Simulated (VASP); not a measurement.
# Si3B5 (P-43m) in VASP: single point with PBE

Aim: the single point of Si3B5 with PBE.

Everything below comes from runs of VASP 6.6.1. Logs are shortened: lines on timing, memory, paths and dates and some standing lists are left out, and cuts for length are marked.

### 1 The cell of the first run

It takes space group P-43m (No. 215, cubic). The conventional cell has a = 4.524 Å, b = 4.524 Å, c = 4.524 Å, α = 90.00°, β = 90.00°, γ = 90.00°. Within 2.7 Å of Si (site symmetry -42m) lie 4 B at 2.05 Å. B (site symmetry -43m) has 4 B at 1.72 Å within 2.3 Å. B (site symmetry 3m) has 1 B at 1.72 Å and 3 Si at 2.05 Å within 2.3 Å.

### 2 Single point, PBE

Input file INCAR:

```
ALGO = Normal
EDIFF = 1E-6
ENCUT = 500
GGA = PE
GGA_COMPAT = False
ISIF = 2
ISMEAR = 0
LASPH = True
LCHARG = False
LREAL = False
LWAVE = False
NBANDS = 24
NELM = 120
PREC = Accurate
SIGMA = 0.1
```

Input file KPOINTS:

```
k-points
0
Gamma
  4 4 4
```

Input file POSCAR:

```
Si3B5
1.0
    4.5241676305      0.0000000000      0.0000000000
    0.0000000000      4.5241676305      0.0000000000
    0.0000000000      0.0000000000      4.5241676305
Si B
3 5
Direct
    0.5000000000      0.5000000000      0.0000000000
    0.5000000000      0.0000000000      0.5000000000
    0.0000000000      0.5000000000      0.5000000000
    0.0000000000      0.0000000000      0.0000000000
    0.2191801908      0.7808198092      0.7808198092
    0.7808198092      0.2191801908      0.7808198092
    0.7808198092      0.7808198092      0.2191801908
    0.2191801908      0.2191801908      0.2191801908
```

Potentials or basis: VASP PAW PBE potentials, release 64 (Si, B).

Run with:

```console
cat potpaw_PBE.64/Si/POTCAR potpaw_PBE.64/B/POTCAR > POTCAR
mpirun -np 1 vasp_std > vasp.out
```

OUTCAR:

```text
EDIFF = 1E-6
   ENCUT = 500
   GGA = PE
   ISIF = 2
   ISMEAR = 0
   LASPH = True
   LREAL = False
   NELM = 120
   PREC = Accurate

 ion  position               nearest neighbor table
   1  0.500  0.500  0.000-   5 2.05   6 2.05   7 2.05   8 2.05
   2  0.500  0.000  0.500-   5 2.05   6 2.05   7 2.05   8 2.05
   3  0.000  0.500  0.500-   5 2.05   6 2.05   7 2.05   8 2.05
   4  0.000  0.000  0.000-   5 1.72   6 1.72   7 1.72   8 1.72
   5  0.219  0.781  0.781-   4 1.72   1 2.05   3 2.05   2 2.05
   6  0.781  0.219  0.781-   4 1.72   1 2.05   3 2.05   2 2.05
   7  0.781  0.781  0.219-   4 1.72   1 2.05   3 2.05   2 2.05
   8  0.219  0.219  0.219-   4 1.72   1 2.05   3 2.05   2 2.05

  LATTYP: Found a simple cubic cell.
 ALAT       =     4.5241676305

  Lattice vectors:

 A1 = (   4.5241676305,   0.0000000000,   0.0000000000)
 A2 = (   0.0000000000,   4.5241676305,   0.0000000000)
 A3 = (   0.0000000000,   0.0000000000,   4.5241676305)

Analysis of symmetry for initial positions (statically):
=====================================================================
 Subroutine PRICEL returns:
 Original cell was already a primitive cell.

 Routine SETGRP: Setting up the symmetry group for a
 simple cubic supercell.

 Subroutine GETGRP returns: Found 24 space group operations
 (whereof 24 operations were pure point group operations)
 out of a pool of 48 trial point group operations.

The static configuration has the point symmetry T_d .

Analysis of symmetry for dynamics (positions and initial velocities):
=====================================================================
 Subroutine PRICEL returns:
 Original cell was already a primitive cell.

 Routine SETGRP: Setting up the symmetry group for a
 simple cubic supercell.

 Subroutine GETGRP returns: Found 24 space group operations
 (whereof 24 operations were pure point group operations)
 out of a pool of 48 trial point group operations.

The dynamic configuration has the point symmetry T_d .

 Subroutine INISYM returns: Found 24 space group operations
 (whereof 24 operations are pure point group operations),
 and found     1 'primitive' translations

----------------------------------------------------------------------------------------

                                     Primitive cell

  volume of cell :      92.6011

  direct lattice vectors                    reciprocal lattice vectors
     4.524167631  0.000000000  0.000000000     0.221035134  0.000000000  0.000000000
     0.000000000  4.524167631  0.000000000     0.000000000  0.221035134  0.000000000
     0.000000000  0.000000000  4.524167631     0.000000000  0.000000000  0.221035134

  length of vectors
     4.524167631  4.524167631  4.524167631     0.221035134  0.221035134  0.221035134

  position of ions in fractional coordinates (direct lattice)
     0.500000000  0.500000000  0.000000000
     0.500000000  0.000000000  0.500000000
     0.000000000  0.500000000  0.500000000
     0.000000000  0.000000000  0.000000000
     0.219180191  0.780819809  0.780819809
     0.780819809  0.219180191  0.780819809
     0.780819809  0.780819809  0.219180191
     0.219180191  0.219180191  0.219180191

  ion indices of the primitive-cell ions
   primitive index   ion index
                 1           1
                 2           2
                 3           3
                 4           4
                 5           5
                 6           6
                 7           7
                 8           8

----------------------------------------------------------------------------------------

 KPOINTS: k-points

Automatic generation of k-mesh.
 Grid dimensions read from file:
 generate k-points for:    4    4    4

 Generating k-lattice:

  Cartesian coordinates                     Fractional coordinates (reciprocal lattice)
     0.055258784  0.000000000  0.000000000     0.250000000  0.000000000  0.000000000
     0.000000000  0.055258784  0.000000000     0.000000000  0.250000000  0.000000000
     0.000000000  0.000000000  0.055258784     0.000000000  0.000000000  0.250000000

  Length of vectors
     0.055258784  0.055258784  0.055258784

  Shift w.r.t. Gamma in fractional coordinates (k-lattice)
     0.000000000  0.000000000  0.000000000

 Subroutine IBZKPT returns following result:
 ===========================================

 Found     10 irreducible k-points:

 Following reciprocal coordinates:
            Coordinates               Weight
  0.000000  0.000000  0.000000      1.000000
  0.250000  0.000000  0.000000      6.000000
  0.500000  0.000000  0.000000      3.000000
  0.250000  0.250000  0.000000     12.000000
  0.500000  0.250000  0.000000     12.000000
  0.500000  0.500000  0.000000      3.000000
  0.250000  0.250000  0.250000      8.000000
  0.500000  0.250000  0.250000     12.000000
  0.500000  0.500000  0.250000      6.000000
  0.500000  0.500000  0.500000      1.000000
   k-points           NKPTS =     10   k-points in BZ     NKDIM =     10   number of bands    NBANDS=     24
   number of dos      NEDOS =    301   number of ions     NIONS =      8
   total plane-waves  NPLWV =  46656
   dimension x,y,z NGX =    36 NGY =   36 NGZ =   36
   dimension x,y,z NGXF=    72 NGYF=   72 NGZF=   72
   ions per type =               3   5
   NGX,Y,Z   is equivalent  to a cutoff of  13.23, 13.23, 13.23 a.u.
   NGXF,Y,Z  is equivalent  to a cutoff of  26.46, 26.46, 26.46 a.u.
 SYSTEM =  unknown system
   PREC   = accura    normal or accurate (medium, high low for compatibility)
   ISTART =      0    job   : 0-new  1-cont  2-samecut
   ICHARG =      2    charge: 1-file 2-atom 10-const
   ISPIN  =      1    spin polarized calculation?
   LNONCOLLINEAR =      F non collinear calculations
   LSORBIT =      F    spin-orbit coupling
   LASPH  =      T    aspherical Exc in radial PAW
   ENCUT  =  500.0 eV  36.75 Ry    6.06 a.u.   8.25  8.25  8.25*2*pi/ulx,y,z
   NELM   =    120;   NELMIN=  2; NELMDL= -5     # of ELM steps
   EDIFF  = 0.1E-05   stopping-criterion for ELM
   LREAL  =      F    real-space projection
   EDIFFG = 0.1E-04   stopping-criterion for IOM
   NSW    =      0    number of steps for IOM
   IBRION =     -1    ionic relax: 0-MD 1-quasi-New 2-CG
   NFREE  =      0    steps in history (QN), initial steepest desc. (CG)
   ISIF   =      2    stress and relaxation
   ISYM   =      2    0-nonsym 1-usesym 2-fastsym
   POTIM  = 0.5000    time-step for ionic-motion
   TEBEG  =    0.0;   TEEND  =   0.0 temperature during run
   PSTRESS=    0.0 pullay stress
   NELECT =      27.0000    total number of electrons
   NUPDOWN=      -1.0000    fix difference up-down
   EMIN   =  10.00;   EMAX   =-10.00  energy-range for DOS
   EFERMI =   0.00;   METHOD = LEGACY
   ISMEAR =     0;   SIGMA  =   0.10  broadening in eV -4-tet -1-fermi 0-gaus
   EFERMI_NEDOS =   21; number of points for ismear=-14 and -15
   IALGO  =     38    algorithm
   IMIX   =      4    mixing-type and parameters
     AMIX     =   0.40;   BMIX     =  1.00
     AMIX_MAG =   1.60;   BMIX_MAG =  1.00
  volume/ion in A,a.u.               =      11.58        78.11
  Fermi-wavevector in a.u.,A,eV,Ry     =   1.085569  2.051428 16.033920  1.178460
  Thomas-Fermi vector in A             =   2.221686
   LORBIT       =      0    0 simple, 1 ext, 2 COOP (PROOUT), +10 PAW based schemes
   GGA     = PE    functional components
   LHFCALC =     F    Hartree Fock is set to
   AEXX    =    0.0000 exact exchange contribution
   IVDW    =     0    specifies the selected vdW correction
   LEPSILON=     F    determine dielectric tensor
   LRPA    =     F    only Hartree local field effects (RPA)
 non-spin polarized calculation
 Gauss-broadening in eV      SIGMA  =   0.10
  energy-cutoff  :      500.00
  volume of cell :       92.60
 maximum number of plane-waves:      2373
 NGX is ok and might be reduce to    36

 number of electron      27.0000000 magnetization

 Free energy of the ion-electron system (eV)
  ---------------------------------------------------
  ext. energy  EPLUGINS =         0.00000000
  ---------------------------------------------------
  free energy    TOTEN  =       -45.80984749 eV

  energy without entropy =      -45.79286615  energy(sigma->0) =      -45.80135682

 E-fermi :   5.7373     XC(G=0): -10.6550

 val. band max:        5.6963157298   @ k =   0.5000   0.2500   0.2500
 cond. band min:       5.7661343772   @ k =   0.5000   0.5000   0.5000
 fundamental gap:      0.0698186474
 Fermi energy:         5.7372614107

 k-point     1 :       0.0000    0.0000    0.0000
  band No.  band energies     occupation
      1      -7.0569      2.00000
      2      -1.2689      2.00000
      3      -1.1115      2.00000
      4      -1.1115      2.00000
      5      -1.0817      2.00000
      6      -1.0817      2.00000
[... 16 lines left out ...]
     23      11.8587      0.00000
     24      11.8587      0.00000

 k-point     2 :       0.2500    0.0000    0.0000
  band No.  band energies     occupation
      1      -6.6672      2.00000
      2      -3.6280      2.00000
      3      -1.0184      2.00000
      4      -0.8680      2.00000
      5      -0.8680      2.00000
      6      -0.8334      2.00000
[... 16 lines left out ...]
     23      11.5987      0.00000
     24      13.3292      0.00000

 k-point     3 :       0.5000    0.0000    0.0000
  band No.  band energies     occupation
      1      -5.5347      2.00000
      2      -5.4851      2.00000
      3      -0.7560      2.00000
      4      -0.5849      2.00000
      5      -0.5849      2.00000
      6      -0.4356      2.00000
[... 16 lines left out ...]
     23      13.8858      0.00000
     24      14.5622      0.00000
[... 136 lines left out ...]
 k-point     9 :       0.5000    0.5000    0.2500
  band No.  band energies     occupation
      1      -3.7913      2.00000
      2      -3.7913      2.00000
      3      -3.7137      2.00000
      4      -3.6336      2.00000
      5      -0.4202      2.00000
      6      -0.2484      2.00000
[... 16 lines left out ...]
     23      13.4139      0.00000
     24      13.4139      0.00000

 k-point    10 :       0.5000    0.5000    0.5000
  band No.  band energies     occupation
      1      -3.2608      2.00000
      2      -3.2608      2.00000
      3      -3.2608      2.00000
      4      -3.1869      2.00000
      5      -1.4874      2.00000
      6      -1.4874      2.00000
[... 16 lines left out ...]
     23      12.7167      0.00000
     24      12.7167      0.00000

------------------------ aborting loop because EDIFF is reached ----------------------------------------

  FORCE on cell =-STRESS in cart. coord.  units (eV):
  Direction    XX          YY          ZZ          XY          YZ          ZX
  --------------------------------------------------------------------------------------
  -------------------------------------------------------------------------------------
  Total        0.1670445      0.1670445      0.1670445      0.0000000      0.0000000     -0.0000000
  in kB        2.8901917      2.8901917      2.8901917      0.0000000      0.0000000     -0.0000000
  external PRESSURE =       2.8901917 kB  Pullay stress =       0.0000000 kB

 VOLUME and BASIS-vectors are now :
 -----------------------------------------------------------------------------
  energy-cutoff  :      500.00
  volume of cell :       92.60
      direct lattice vectors                 reciprocal lattice vectors
     4.524167631  0.000000000  0.000000000     0.221035134  0.000000000  0.000000000
     0.000000000  4.524167631  0.000000000     0.000000000  0.221035134  0.000000000
     0.000000000  0.000000000  4.524167631     0.000000000  0.000000000  0.221035134

 POSITION                                       TOTAL-FORCE (eV/Angst)
 -----------------------------------------------------------------------------------
      2.26208      2.26208      0.00000         0.000000     -0.000000      0.000000
      2.26208      0.00000      2.26208        -0.000000      0.000000      0.000000
      0.00000      2.26208      2.26208         0.000000      0.000000      0.000000
      0.00000      0.00000      0.00000        -0.000000      0.000000     -0.000000
      0.99161      3.53256      3.53256         0.004841     -0.004841     -0.004841
      3.53256      0.99161      3.53256        -0.004841      0.004841     -0.004841
      3.53256      3.53256      0.99161        -0.004841     -0.004841      0.004841
      0.99161      0.99161      0.99161         0.004841      0.004841      0.004841
 -----------------------------------------------------------------------------------
    total drift:                               -0.000000     -0.000000     -0.000000

  FREE ENERGIE OF THE ION-ELECTRON SYSTEM (eV)
  ---------------------------------------------------
  free  energy   TOTEN  =       -45.8098474883 eV

  energy  without entropy=      -45.7928661458  energy(sigma->0) =      -45.80135682
```

Run time: 21 s. Hardware: 1 thread of Intel Xeon 8481C, shared host; peak memory 0.2 GiB.

What came out:

- Free energy: -45.8098 eV
- Pressure: 0.3 GPa
- Largest force: 0.008 eV/Å
- Band gap on the k mesh: zero (an odd number of electrons rules out a gap without spin polarisation)

Forces on the atoms (eV/Å):
```
Si   0.000  0.000  0.000
Si   0.000  0.000  0.000
Si   0.000  0.000  0.000
B    0.000  0.000  0.000
B    0.005 -0.005 -0.005
B   -0.005  0.005 -0.005
B   -0.005 -0.005  0.005
B    0.005  0.005  0.005
```

Levels at points of the mesh, in eV from the Fermi level:
| k point | band 11 | band 12 | band 13 | band 14 | band 15 | band 16 |
| --- | --- | --- | --- | --- | --- | --- |
| (0.00, 0.00, 0.00) | -1.75 | -1.75 | -1.75 | 2.32 | 2.32 | 2.32 |
| (0.50, 0.00, 0.00) | -1.45 | -0.90 | -0.90 | -0.63 | 0.10 | 0.10 |
| (0.50, 0.50, 0.00) | -2.84 | -2.60 | 0.08 | 0.08 | 0.33 | 1.11 |
| (0.50, 0.50, 0.50) | 0.03 | 0.69 | 0.69 | 0.69 | 1.15 | 1.15 |

Caveat: an odd number of electrons without spin polarisation forces a metal; a magnetic or distorted state may lie lower.

The gap in the log of VASP goes by the Fermi energy; the results here count the filled bands.